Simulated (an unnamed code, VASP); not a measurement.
## One calculation of MoSeS, two programs

Contents of INCAR:

```
SYSTEM = MoSeS
ALGO = Normal
DIPOL = 0.5 0.5 0.257
EDIFF = 1E-6
ENCUT = 400
GGA = PE
GGA_COMPAT = .FALSE.
IDIPOL = 3
ISIF = 2
ISMEAR = 0
IVDW = 12
LASPH = .TRUE.
LCHARG = .FALSE.
LDIPOL = .TRUE.
LREAL = .FALSE.
LWAVE = .FALSE.
NBANDS = 20
NELM = 120
NELMDL = -8
PREC = Accurate
SIGMA = 0.1
```

File KPOINTS:

```
k-points
0
G
  12 12 1
  0 0 0
```

POSCAR

```
MoSeS
1.0
    3.1742274613      0.0000000000      0.0000000000
   -1.5871137307      2.7489616189      0.0000000000
    0.0000000000      0.0000000000     24.2186764588
Mo S Se
1 1 1
Direct
    0.0000000000      0.0000000000      0.2600773621
    0.3333333333      0.6666666667      0.3245155962
    0.6666666667      0.3333333333      0.1858070158
```

Input for the unnamed code:

```yaml
crystal:
  lattice:
    - [3.1742274613, 0.0, 0.0]
    - [-1.5871137307, 2.7489616189, 0.0]
    - [0.0, 0.0, 24.2186764588]
  atoms:
    - { symbol: Mo, position: [0.0, 0.0, 0.2600773621] }
    - { symbol: S, position: [0.3333333333, 0.6666666667, 0.3245155962] }
    - { symbol: Se, position: [0.6666666667, 0.3333333333, 0.1858070158] }
basis:
  ecutwfc: 420
kpoints:
  mp_grid: { grid: [12, 12, 1] }
hamiltonian:
  xc: pbe
  dispersion: d3bj
scf:
  occupations: { method: gaussian, width: 0.1 }
output:
  forces: true
  eigenvalues: true
  write_density: true
  write_potential: true
  elf: true
  volumetric_format: npy
efield:
  axis: 3
  dipole_correction: true
  ramp_width: 0.04
```

Alike in both runs: task single point; functional PBE; dispersion D3(BJ); k mesh 12 × 12 × 1; occupations gaussian, width 0.1 eV; no spin polarisation.

|  | VASP | unnamed code |
| --- | --- | --- |
| version | VASP 6.6.1 | unnamed code |
| potentials or method | VASP PAW PBE potentials, release 64 (Mo_sv, S, Se), cutoff 400 eV | scalar-relativistic, plane waves, PAW |
| valence electrons in the cell | 26 | 36 |

VASP gave:

- gap on the k mesh at the Fermi level (eV): none
- rms of the force components (eV/Å): 0.023

Which values does the unnamed code return?

gap on the k mesh at the Fermi level (eV): none; rms of the force components (eV/Å): 0.010.

Atom by atom the forces differ by 0.017 eV/Å (rms over components). A gap of «none» marks a metal or a gap that the smearing closes. VASP's potentials hold 26 valence electrons a cell and the unnamed code's 36, so a difference there can come from the potentials and not from the codes. The unnamed code's warnings: xc potential rough in thin density.

Time and hardware:

- unnamed code: 10 s of wall time on 1 thread of an Arm Neoverse V1, started by `dft run input.yaml --threads 1 --pin off --max-ram 3072MiB --backend cpu --events-out ev --progress --plain --runs-dir out`.

Each time is that of a single run on a host shared with other jobs, which can slow it. A time includes anything else that the run computed. The unnamed code was a development build.
